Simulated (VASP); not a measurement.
Set up this calculation in VASP 6.6.1, as the native input.

| Quantity | Value |
| --- | --- |
| Task | single point |
| Functional | PBEsol |
| Potentials or basis | VASP PAW PBE potentials, release 64 (As_d) |
| Cutoff | 510 eV |
| k mesh | 10 × 10 × 10 |
| Occupations | fermi-dirac, width 0.05 eV |
| Spin | no spin polarisation |
| Dipole correction | no |
| Further INCAR settings | ALGO = Normal; EDIFF = 1e-06; NBANDS = 22 |

The structure of As lies in POSCAR:

```
As
1.0
    1.8807968987      1.0858785957      3.5140619945
   -1.8807968987      1.0858785957      3.5140619945
    0.0000000000     -2.1717571915      3.5140619945
As
2
Direct
    0.6918000000      0.8418000000      0.8418000000
    0.3082000000      0.1582000000      0.1582000000
```

This cell differs from its parent crystal: shortest bond scaled by 0.7.

These files were run (other wordings do the same):

INCAR

```
SYSTEM = As
PREC = Accurate
ENCUT = 510
EDIFF = 1E-6
ISMEAR = -1
SIGMA = 0.05
LREAL = .False.
LASPH = .True.
NELM = 120
ALGO = Normal
ISIF = 2
LWAVE = .False.
LCHARG = .False.
GGA = PS
NBANDS = 22
GGA_COMPAT = .False.
```

KPOINTS

```
Automatic mesh
0
Gamma
  10 10 10
  0 0 0
```

Potentials or basis: VASP PAW PBE potentials, release 64 (As_d).

Launch:

```bash
$ cat potpaw_PBE.64/As_d/POTCAR > POTCAR
$ mpirun -np 1 vasp_std > vasp.out
```

It gave:

| Property | Result |
| --- | --- |
| Pressure | 54.2 GPa |
| Largest force | 22.760 eV/Å |
| Band gap on the k mesh | zero (bands 15 and 16 overlap by 1.79 eV) |

Caveat: the cell differs from its parent crystal (shortest bond scaled by 0.7); the stress differs along the axes, from 34 to 91 GPa; the PAW data sets were made with another functional, which shifts forces and pressure a little.

Wall time 3.5 min on 1 thread of AMD EPYC 7R13 Processor (Zen 3), on a shared host, peak memory 0.29 GiB.
